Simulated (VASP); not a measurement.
SbWSe3, 5 atoms in the cell. The structure is tetragonal, space group P4mm (No. 99). The conventional cell has a = 4.699 Å, b = 4.699 Å, c = 4.758 Å, α = 90.00°, β = 90.00°, γ = 90.00°. Within 4.3 Å of Sb (site symmetry 4mm) lie 12 Se at 3.29 to 3.39 Å and 8 W at 4.05 to 4.13 Å. Within 2.9 Å of W (site symmetry 4mm) lie 6 Se at 2.19 to 2.57 Å. Se (site symmetry 4mm) has 2 W at 2.19 to 2.57 Å within 2.9 Å. Within 3.1 Å of Se (site symmetry 2mm) lie 2 W at 2.35 Å. 

| Property | Result |
| --- | --- |
| Program | VASP 6.6.1 |
| Task | single point |
| Functional | PBE |
| Potentials or basis | VASP PAW PBE potentials, release 64 (Sb, W_sv, Se) |
| Cutoff | 500 eV |
| k mesh | 4 × 4 × 4 |
| Occupations | gaussian, width 0.1 eV |
| Spin | no spin polarisation |
| Dipole correction | no |
| Further INCAR settings | ALGO = Normal; EDIFF = 1e-06; NBANDS = 26 |

Potentials or basis: VASP PAW PBE potentials, release 64 (Sb, W_sv, Se).

Run with:

```bash
$ cat potpaw_PBE.64/Sb/POTCAR potpaw_PBE.64/W_sv/POTCAR potpaw_PBE.64/Se/POTCAR > POTCAR
$ mpirun -np 1 vasp_std > vasp.out
```

Hardware: 1 thread of Intel Xeon 8481C, with other jobs on the host.

Q: How long does it take, and how much memory?

A: It took 42 s on 1 thread of Intel Xeon 8481C (shared host), peak memory 0.23 GiB. Counts: scf iterations 15, k points 18.
